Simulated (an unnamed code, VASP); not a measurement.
## One calculation of FeSi, two programs

```
Fe Si
1.0
     4.46700    0.00000    0.00000
     0.00000    4.46700    0.00000
     0.00000    0.00000    4.46700
Fe Si
4 4
Direct
  0.14217 0.14174 0.13966
  0.37417 0.87374 0.63966
  0.64217 0.37374 0.87166
  0.87417 0.64174 0.37166
  0.85267 0.85224 0.85016
  0.66367 0.16324 0.35016
  0.35267 0.66324 0.16116
  0.09833 0.29034 0.61589
```

Alike in both runs: task single point; functional PBE; k mesh 6 × 6 × 6; occupations fermi-dirac, width 0.05 eV; collinear spin.

|  | VASP | unnamed code |
| --- | --- | --- |
| version | VASP 6.6.1 | unnamed code |
| potentials or method | VASP PAW PBE potentials, release 64 (Fe, Si) | unnamed-code PAW |
| plane-wave cutoff (eV) | 600 | 600 |
| valence electrons in the cell | 48 | 80 |

VASP gave:

| Property | Result |
| --- | --- |
| gap on the k mesh at the Fermi level (eV) | none |
| pressure (GPa) | 2.7 |
| traceless stress, the component that is largest in VASP (GPa) | 1.04 |
| rms of the force components (eV/Å) | 0.945 |
| net moment per atom (μB) | 0.21 |
| size of the moment on the site where the two differ most (μB) | 0.72 |

Question: Which values does the unnamed code return?

Answer: gap on the k mesh at the Fermi level (eV): none; pressure (GPa): 2.0; traceless stress, the component that is largest in VASP (GPa): 1.19; rms of the force components (eV/Å): 0.951; net moment per atom (μB): 0.12; size of the moment on the site where the two differ most (μB): 0.48.

Site moments also hang on the region over which each program counts them. Atom by atom the forces differ by 0.044 eV/Å (rms over components). A gap of «none» marks a metal or a gap that the smearing closes. VASP's potentials hold 48 valence electrons a cell and the unnamed code's 80, so a difference there can come from the potentials and not from the codes.

Time and hardware:

|  | VASP | unnamed code |
| --- | --- | --- |
| wall time | not given | 187 s |
| run on | 4 cores (one MPI rank each) | 4 threads |
| processor | Intel Xeon Platinum 8259CL (Skylake/Cascade Lake) | Arm Neoverse V1 |
| launch command | `mpirun -np 4 vasp_std > vasp.out` | `dft run input.yaml --threads 4 --pin off --max-ram 11264MiB --backend cpu --events-out ev --progress --plain --runs-dir out` |

Each run was timed once on a host shared with other jobs, which can slow it. A run may also have computed things that aren't shown. The unnamed code was a development build. These times show the scale of the cost.
